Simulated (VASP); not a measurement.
Input of a VASP 6.6.1 run:

The input INCAR:

```
SYSTEM = MgS
PREC = Accurate ; ENCUT = 600
EDIFF = 1E-6 ; ISMEAR = 0
SIGMA = 0.02 ; LREAL = .FALSE.
LASPH = .TRUE. ; NELM = 120
ALGO = Normal ; ISIF = 2
LWAVE = .FALSE. ; LCHARG = .FALSE.
GGA = PE ; NBANDS = 16
GGA_COMPAT = .FALSE.
```

The input KPOINTS:

```
regular mesh
0
G
  6 6 4
  0 0 0
```

Contents of POSCAR:

```
MgS
1.0
    3.6734772213      0.0000000000      0.0000000000
    0.0000000000      3.6734772213      0.0000000000
    0.0000000000      0.0000000000      5.2572732794
Mg S
2 2
Direct
    0.0000000000      0.0000000000      0.0000000000
    0.5000000000      0.5000000000      0.5000000000
    0.5000000000      0.5000000000      0.0000000000
    0.0000000000      0.0000000000      0.5000000000
```

Potentials or basis: VASP PAW PBE potentials, release 64 (Mg, S).

Run with:

```console
$ cat potpaw_PBE.64/Mg/POTCAR potpaw_PBE.64/S/POTCAR > POTCAR
$ mpirun -np 1 vasp_std > vasp.out
```

(1) Predict the pressure.

(2) Estimate the band gap on the k mesh.

## Answers

(1) 0.4 GPa.

(2) 2.71 eV.

Time and hardware: the PBE single point behind this (4 atoms in its input) took 54 s of wall time on one MPI rank of Intel Xeon 8481C. The host was shared, so the time is rough.
